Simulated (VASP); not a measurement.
A run of VASP 6.6.1 is set up as follows.

The input INCAR:

```
PREC     = Accurate       # precision mode
ENCUT    = 600            # plane-wave cutoff, eV
EDIFF    = 1E-6           # SCF threshold, eV
ISMEAR   = 0              # smearing method
SIGMA    = 0.15           # smearing width, eV
LREAL    = F              # projectors in reciprocal space
LASPH    = T              # aspherical terms in the spheres
NELM     = 120            # most SCF steps
ALGO     = Normal         # electronic algorithm
ISIF     = 2              # what is computed and relaxed
LWAVE    = F              # write WAVECAR
LCHARG   = F              # write CHGCAR
GGA      = PE             # functional
NBANDS   = 21             # bands
GGA_COMPAT= F
```

Contents of KPOINTS:

```
regular mesh
0
Gamma
  5 5 5
```

The input POSCAR:

```
BeCdO2
1.0
    1.7535276225      1.0123996449      5.2501881169
   -1.7535276225      1.0123996449      5.2501881169
    0.0000000000     -2.0247992898      5.2501881169
Be Cd O
1 1 2
Direct
    0.0000000000      0.0000000000      0.0000000000
    0.5000000000      0.5000000000      0.5000000000
    0.0914722794      0.0914722794      0.0914722794
    0.9085277206      0.9085277206      0.9085277206
```

Potentials or basis: VASP PAW PBE potentials, release 64 (Be, Cd, O).

The run is started by

```console
$ cat potpaw_PBE.64/Be/POTCAR potpaw_PBE.64/Cd/POTCAR potpaw_PBE.64/O/POTCAR > POTCAR
$ mpirun -np 1 vasp_std > vasp.out
```

(1) What does it give for the pressure?

(2) What does it give for the largest force?

(3) Estimate the band gap on the k mesh.

Answers

(1) 0.4 GPa.

(2) 0.099 eV/Å.

(3) 1.42 eV.

Caveat: the k points lie up to 0.42 Å⁻¹ apart.

Time and hardware: the PBE single point behind this (4 atoms in its input) took 45 s of wall time on one MPI rank of Intel Xeon 8481C. The host was shared with other jobs, which can slow a run.
